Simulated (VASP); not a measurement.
# Rh (Fm-3m) in VASP: single point with LDA

Aim: the single point of Rh with LDA.

All numbers are computed with VASP 6.6.1; they aren't measurements. Logs are shortened: lines on timing, memory, paths and dates and some standing lists are left out, and cuts for length are marked.

## 1. The cell of the first run

The structure is cubic, space group Fm-3m (No. 225). The conventional cell has a = 3.755 Å, b = 3.755 Å, c = 3.755 Å, α = 90.00°, β = 90.00°, γ = 90.00°. Rh (site symmetry m-3m) has 12 Rh at 2.66 Å within 3.5 Å.

## 2. Single point, LDA

Contents of INCAR:

```
SYSTEM = Rh
  PREC = Accurate
  ENCUT = 500
  EDIFF = 1E-6
  ISMEAR = -1
  SIGMA = 0.1
  LREAL = .False.
  LASPH = .True.
  NELM = 120
  ALGO = Normal
  ISIF = 2
  LWAVE = .False.
  LCHARG = .False.
  NBANDS = 14
  GGA_COMPAT = .False.
```

Contents of KPOINTS:

```
regular mesh
0
Gamma
  20 20 20
  0 0 0
```

Contents of POSCAR:

```
Rh
1.0
    0.0000000000      1.8775657068      1.8775657068
    1.8775657068      0.0000000000      1.8775657068
    1.8775657068      1.8775657068      0.0000000000
Rh
1
Direct
    0.0000000000      0.0000000000      0.0000000000
```

Potentials or basis: VASP PAW LDA potentials, release 64 (Rh_pv).

The run is started by

```bash
$ cat potpaw_LDA.64/Rh_pv/POTCAR > POTCAR
$ mpirun -np 1 vasp_std > vasp.out
```

OUTCAR:

```text
SYSTEM = Rh
   PREC = Accurate
   ENCUT = 500
   EDIFF = 1E-6
   ISMEAR = -1
   LREAL = .False.
   LASPH = .True.
   NELM = 120
   ISIF = 2

 ion  position               nearest neighbor table
   1  0.000  0.000  0.000-

  LATTYP: Found a face centered cubic cell.
 ALAT       =     3.7551314136

  Lattice vectors:

 A1 = (   0.0000000000,   1.8775657068,   1.8775657068)
 A2 = (   1.8775657068,   0.0000000000,   1.8775657068)
 A3 = (   1.8775657068,   1.8775657068,   0.0000000000)

Analysis of symmetry for initial positions (statically):
=====================================================================
 Subroutine PRICEL returns:
 Original cell was already a primitive cell.

 Routine SETGRP: Setting up the symmetry group for a
 face centered cubic supercell.

 Subroutine GETGRP returns: Found 48 space group operations
 (whereof 48 operations were pure point group operations)
 out of a pool of 48 trial point group operations.

The static configuration has the point symmetry O_h .

Analysis of symmetry for dynamics (positions and initial velocities):
=====================================================================
 Subroutine PRICEL returns:
 Original cell was already a primitive cell.

 Routine SETGRP: Setting up the symmetry group for a
 face centered cubic supercell.

 Subroutine GETGRP returns: Found 48 space group operations
 (whereof 48 operations were pure point group operations)
 out of a pool of 48 trial point group operations.

The dynamic configuration has the point symmetry O_h .

 Subroutine INISYM returns: Found 48 space group operations
 (whereof 48 operations are pure point group operations),
 and found     1 'primitive' translations

----------------------------------------------------------------------------------------

                                     Primitive cell

  volume of cell :      13.2378

  direct lattice vectors                    reciprocal lattice vectors
     0.000000000  1.877565707  1.877565707    -0.266302265  0.266302265  0.266302265
     1.877565707  0.000000000  1.877565707     0.266302265 -0.266302265  0.266302265
     1.877565707  1.877565707  0.000000000     0.266302265  0.266302265 -0.266302265

  length of vectors
     2.655278887  2.655278887  2.655278887     0.461249053  0.461249053  0.461249053

  position of ions in fractional coordinates (direct lattice)
     0.000000000  0.000000000  0.000000000

  ion indices of the primitive-cell ions
   primitive index   ion index
                 1           1

----------------------------------------------------------------------------------------

 KPOINTS: regular mesh

Automatic generation of k-mesh.
 Grid dimensions read from file:
 generate k-points for:   20   20   20

 Generating k-lattice:

  Cartesian coordinates                     Fractional coordinates (reciprocal lattice)
    -0.013315113  0.013315113  0.013315113     0.050000000  0.000000000  0.000000000
     0.013315113 -0.013315113  0.013315113     0.000000000  0.050000000  0.000000000
     0.013315113  0.013315113 -0.013315113     0.000000000  0.000000000  0.050000000

  Length of vectors
     0.023062453  0.023062453  0.023062453

  Shift w.r.t. Gamma in fractional coordinates (k-lattice)
     0.000000000  0.000000000  0.000000000

 Subroutine IBZKPT returns following result:
 ===========================================

 Found    256 irreducible k-points:

 Following reciprocal coordinates:
            Coordinates               Weight
  0.000000  0.000000  0.000000      1.000000
  0.050000  0.000000  0.000000      8.000000
  0.100000  0.000000  0.000000      8.000000
  0.150000  0.000000  0.000000      8.000000
  0.200000  0.000000  0.000000      8.000000
  0.250000  0.000000  0.000000      8.000000
[... 16 lines left out ...]
 -0.400000  0.050000  0.000000     24.000000
 -0.350000  0.050000  0.000000     24.000000
 [... further k-points ...]
   k-points           NKPTS =    256   k-points in BZ     NKDIM =    256   number of bands    NBANDS=     14
   number of dos      NEDOS =    301   number of ions     NIONS =      1
   total plane-waves  NPLWV =   8000
   dimension x,y,z NGX =    20 NGY =   20 NGZ =   20
   dimension x,y,z NGXF=    40 NGYF=   40 NGZF=   40
   ions per type =               1
   NGX,Y,Z   is equivalent  to a cutoff of  12.52, 12.52, 12.52 a.u.
   NGXF,Y,Z  is equivalent  to a cutoff of  25.04, 25.04, 25.04 a.u.
 SYSTEM =  Rh
   PREC   = accura    normal or accurate (medium, high low for compatibility)
   ISTART =      0    job   : 0-new  1-cont  2-samecut
   ICHARG =      2    charge: 1-file 2-atom 10-const
   ISPIN  =      1    spin polarized calculation?
   LNONCOLLINEAR =      F non collinear calculations
   LSORBIT =      F    spin-orbit coupling
   LASPH  =      T    aspherical Exc in radial PAW
   ENCUT  =  500.0 eV  36.75 Ry    6.06 a.u.   4.84  4.84  4.84*2*pi/ulx,y,z
   NELM   =    120;   NELMIN=  2; NELMDL= -5     # of ELM steps
   EDIFF  = 0.1E-05   stopping-criterion for ELM
   LREAL  =      F    real-space projection
   EDIFFG = 0.1E-04   stopping-criterion for IOM
   NSW    =      0    number of steps for IOM
   IBRION =     -1    ionic relax: 0-MD 1-quasi-New 2-CG
   NFREE  =      0    steps in history (QN), initial steepest desc. (CG)
   ISIF   =      2    stress and relaxation
   ISYM   =      2    0-nonsym 1-usesym 2-fastsym
   POTIM  = 0.5000    time-step for ionic-motion
   TEBEG  =    0.0;   TEEND  =   0.0 temperature during run
   PSTRESS=    0.0 pullay stress
   NELECT =      15.0000    total number of electrons
   NUPDOWN=      -1.0000    fix difference up-down
   EMIN   =  10.00;   EMAX   =-10.00  energy-range for DOS
   EFERMI =   0.00;   METHOD = LEGACY
   ISMEAR =    -1;   SIGMA  =   0.10  broadening in eV -4-tet -1-fermi 0-gaus
   EFERMI_NEDOS =   21; number of points for ismear=-14 and -15
   IALGO  =     38    algorithm
   IMIX   =      4    mixing-type and parameters
     AMIX     =   0.40;   BMIX     =  1.00
     AMIX_MAG =   1.60;   BMIX_MAG =  1.00
  volume/ion in A,a.u.               =      13.24        89.33
  Fermi-wavevector in a.u.,A,eV,Ry     =   1.706738  3.225267 39.633138  2.912953
  Thomas-Fermi vector in A             =   2.785719
   LORBIT       =      0    0 simple, 1 ext, 2 COOP (PROOUT), +10 PAW based schemes
   GGA     = CA    functional components
   LHFCALC =     F    Hartree Fock is set to
   AEXX    =    0.0000 exact exchange contribution
   IVDW    =     0    specifies the selected vdW correction
   LEPSILON=     F    determine dielectric tensor
   LRPA    =     F    only Hartree local field effects (RPA)
 non-spin polarized calculation
  energy-cutoff  :      500.00
  volume of cell :       13.24
 maximum number of plane-waves:       344
   NGX =  9   NGY =  9   NGZ =  9

 number of electron      15.0000002 magnetization

 Free energy of the ion-electron system (eV)
  ---------------------------------------------------
  ext. energy  EPLUGINS =         0.00000000
  ---------------------------------------------------
  free energy    TOTEN  =        -8.70387185 eV

  energy without entropy =       -8.66340296  energy(sigma->0) =       -8.68363741

 E-fermi :  12.4210     XC(G=0): -14.5940

 val. band max:       12.4204768776   @ k =  -0.3000   0.3000   0.1000
 cond. band min:      12.4339948059   @ k =  -0.3500   0.2500   0.0500
 fundamental gap:      0.0135179283
 Fermi energy:        12.4209551062

 k-point     1 :       0.0000    0.0000    0.0000
  band No.  band energies     occupation
      1     -33.8019      2.00000
      2     -33.8019      2.00000
      3     -33.8019      2.00000
      4       4.1141      2.00000
      5       9.1302      2.00000
      6       9.1302      2.00000
      7       9.1302      2.00000
      8      11.3858      1.99994
      9      11.3858      1.99994
     10      28.3358      0.00000
     11      32.6735      0.00000
     12      33.9593      0.00000
     13      33.9593      0.00000
     14      33.9593      0.00000

 k-point     2 :       0.0500    0.0000    0.0000
  band No.  band energies     occupation
      1     -33.8235      2.00000
      2     -33.8048      2.00000
      3     -33.8048      2.00000
      4       4.2193      2.00000
      5       9.0814      2.00000
      6       9.1725      2.00000
      7       9.1725      2.00000
      8      11.3609      1.99995
      9      11.3609      1.99995
     10      28.4959      0.00000
     11      32.6726      0.00000
     12      33.3883      0.00000
     13      34.1181      0.00000
     14      34.1181      0.00000

 k-point     3 :       0.1000    0.0000    0.0000
  band No.  band energies     occupation
      1     -33.8861      2.00000
      2     -33.8131      2.00000
      3     -33.8131      2.00000
      4       4.5237      2.00000
      5       8.9552      2.00000
      6       9.2867      2.00000
      7       9.2867      2.00000
      8      11.3027      1.99997
      9      11.3027      1.99997
     10      28.9380      0.00000
     11      32.1340      0.00000
     12      32.6767      0.00000
     13      34.5829      0.00000
     14      34.5829      0.00000

 k-point     4 :       0.1500    0.0000    0.0000
  band No.  band energies     occupation
      1     -33.9827      2.00000
      2     -33.8261      2.00000
      3     -33.8261      2.00000
      4       4.9862      2.00000
      5       8.8132      2.00000
      6       9.4297      2.00000
      7       9.4297      2.00000
      8      11.2628      1.99998
      9      11.2628      1.99998
     10      29.5328      0.00000
     11      30.7037      0.00000
     12      32.6751      0.00000
     13      35.3176      0.00000
     14      35.3176      0.00000

 k-point     5 :       0.2000    0.0000    0.0000
  band No.  band energies     occupation
      1     -34.1033      2.00000
      2     -33.8424      2.00000
      3     -33.8424      2.00000
      4       5.5136      2.00000
      5       8.7709      2.00000
      6       9.5271      2.00000
      7       9.5271      2.00000
      8      11.3238      1.99997
      9      11.3238      1.99997
     10      29.2264      0.00000
     11      30.0493      0.00000
[... 276 lines left out ...]
 k-point    22 :      -0.4500    0.0500    0.0000
  band No.  band energies     occupation
      1     -34.6361      2.00000
      2     -33.9345      2.00000
      3     -33.9186      2.00000
      4       6.0218      2.00000
      5       9.0026      2.00000
      6       9.1302      2.00000
      7      12.0239      1.96296
      8      12.9298      0.01226
      9      14.0206      0.00000
     10      21.6163      0.00000
     11      28.0637      0.00000
     12      32.6748      0.00000
     13      33.5417      0.00000
     14      34.0885      0.00000

 k-point    23 :      -0.4000    0.0500    0.0000
  band No.  band energies     occupation
      1     -34.5910      2.00000
      2     -33.9314      2.00000
      3     -33.9085      2.00000
      4       6.0812      2.00000
      5       9.0802      2.00000
      6       9.1862      2.00000
      7      11.5410      1.99970
      8      12.6341      0.21216
      9      13.5583      0.00002
     10      22.6502      0.00000
     11      28.3437      0.00000
     12      32.6748      0.00000
     13      33.8203      0.00000
     14      34.8758      0.00000

 k-point    24 :      -0.3500    0.0500    0.0000
  band No.  band energies     occupation
      1     -34.5115      2.00000
      2     -33.9225      2.00000
      3     -33.8942      2.00000
      4       6.1658      2.00000
      5       9.2013      2.00000
      6       9.2917      2.00000
      7      10.6999      2.00000
      8      12.2234      1.75644
      9      13.0200      0.00499
     10      24.1323      0.00000
     11      28.8485      0.00000
     12      32.6748      0.00000
     13      34.4688      0.00000
     14      36.0717      0.00000

 [... further k-points ...]

------------------------ aborting loop because EDIFF is reached ----------------------------------------

  FORCE on cell =-STRESS in cart. coord.  units (eV):
  Direction    XX          YY          ZZ          XY          YZ          ZX
  --------------------------------------------------------------------------------------
  -------------------------------------------------------------------------------------
  Total        0.0799563      0.0799563      0.0799563      0.0000000     -0.0000000     -0.0000000
  in kB        9.6771580      9.6771580      9.6771580      0.0000000     -0.0000000     -0.0000000
  external PRESSURE =       9.6771580 kB  Pullay stress =       0.0000000 kB

 VOLUME and BASIS-vectors are now :
 -----------------------------------------------------------------------------
  energy-cutoff  :      500.00
  volume of cell :       13.24
      direct lattice vectors                 reciprocal lattice vectors
     0.000000000  1.877565707  1.877565707    -0.266302265  0.266302265  0.266302265
     1.877565707  0.000000000  1.877565707     0.266302265 -0.266302265  0.266302265
     1.877565707  1.877565707  0.000000000     0.266302265  0.266302265 -0.266302265

 POSITION                                       TOTAL-FORCE (eV/Angst)
 -----------------------------------------------------------------------------------
      0.00000      0.00000      0.00000        -0.000000     -0.000000      0.000000
 -----------------------------------------------------------------------------------
    total drift:                                0.000000      0.000000      0.000000

  FREE ENERGIE OF THE ION-ELECTRON SYSTEM (eV)
  ---------------------------------------------------
  free  energy   TOTEN  =        -8.7038718537 eV

  energy  without entropy=       -8.6634029579  energy(sigma->0) =       -8.68363741
```

It took 62 s on 1 thread of Intel Xeon (Emerald Rapids), shared host; peak memory 0.15 GiB.

Results:

```yaml
Free_energy: -8.7039 eV
Pressure: 1.0 GPa
Band_gap_on_the_k_mesh: zero (an odd number of electrons rules out a gap without spin polarisation)
```
